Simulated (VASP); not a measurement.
HfO2: single point with LDA

The system is HfO2.

```
Hf O
1.0
     0.00000    2.50053    2.50053
     2.50053    0.00000    2.50053
     2.50053    2.50053    0.00000
Hf O
1 2
Cartesian
  0.0000 0.0000 0.0000
  3.7508 3.7508 3.7508
  1.2503 1.2503 1.2503
```

```
Program                : VASP 6.6.1
Task                   : single point
Functional             : LDA
Potentials or basis    : VASP PAW LDA potentials, release 64 (Hf_pv, O)
Cutoff                 : 600 eV
k mesh                 : 6 × 6 × 6
Occupations            : gaussian, width 0.01 eV
Spin                   : no spin polarisation
Dipole correction      : no
Further INCAR settings : ALGO = Normal; EDIFF = 1e-06; NBANDS = 18
```

The pressure is -3.5 GPa and the band gap on the k mesh is 3.70 eV.

Levels at points of the mesh, in eV from the valence-band top:
| k point | band 9 | band 10 | band 11 | band 12 | band 13 | band 14 |
| --- | --- | --- | --- | --- | --- | --- |
| (0.00, 0.00, 0.00) | -0.63 | -0.63 | -0.63 | 3.78 | 3.78 | 6.02 |
| (0.50, 0.00, 0.00) | -2.85 | -1.89 | -1.89 | 4.57 | 4.57 | 7.33 |
| (0.50, 0.50, 0.00) | -1.62 | -1.62 | 0.00 | 3.70 | 5.55 | 6.98 |

Wall time 9.3 s on 1 thread of Intel Xeon 8481C (shared host), peak memory 0.14 GiB.

Caveat: the cell stands under tension; spin-orbit coupling is left out, which moves the levels of the heavy elements. A k mesh can miss the band edges.
